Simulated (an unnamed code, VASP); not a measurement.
# One calculation of Si3B4, two programs

```
Si B
1.0
     0.00000    4.65509    4.65509
     4.65509    0.00000    4.65509
     4.65509    4.65509    0.00000
Si B
6 8
Direct
  0.50000 0.00000 0.50000
  0.50000 0.00000 0.00000
  0.00000 0.00000 0.50000
  0.00000 0.50000 0.00000
  0.00000 0.50000 0.50000
  0.50000 0.50000 0.00000
  0.85757 0.42729 0.85757
  0.14243 0.14243 0.14243
  0.85757 0.85757 0.85757
  0.57271 0.14243 0.14243
  0.85757 0.85757 0.42729
  0.42729 0.85757 0.85757
  0.14243 0.14243 0.57271
  0.14243 0.57271 0.14243
```

Alike in both runs: task relaxation of cell and atoms; functional PBE; k mesh 4 × 4 × 4; occupations gaussian, width 0.1 eV; no spin polarisation.

|  | VASP | unnamed code |
| --- | --- | --- |
| version | VASP 6.6.1 | unnamed code |
| potentials or method | VASP PAW PBE potentials, release 64 (Si, B), cutoff 600 eV | scalar-relativistic, plane waves, PAW |
| valence electrons in the cell | 48 | 48 |

VASP gave:

```
gap on the k mesh at the Fermi level, each at its own relaxed structure (eV) : none
relaxed volume (Å³/atom)                                                     : 12.07
relaxed length of the cell vector where the two differ most in proportion (Å)              : 6.206
```

Question: Estimate the unnamed code's values.

Answer: gap on the k mesh at the Fermi level, each at its own relaxed structure (eV): none; relaxed volume (Å³/atom): 12.12; relaxed length of the cell vector where the two differ most in proportion (Å): 6.213.

A gap of «none» marks a metal or a gap that the smearing closes.

Noted on VASP's run: the volume moved by over 15 %.

How long it took:

- unnamed code: 90 s of wall time on 1 thread of an Arm Neoverse N1, started by `dft run input.yaml --threads 1 --pin off --max-ram 2560MiB --backend cpu --events-out ev --progress --plain --runs-dir out`.

Each time is that of a single run on a host shared with other jobs, which can slow it. The unnamed code's time covers its whole relaxation, of 9 steps. The unnamed code was a development build.
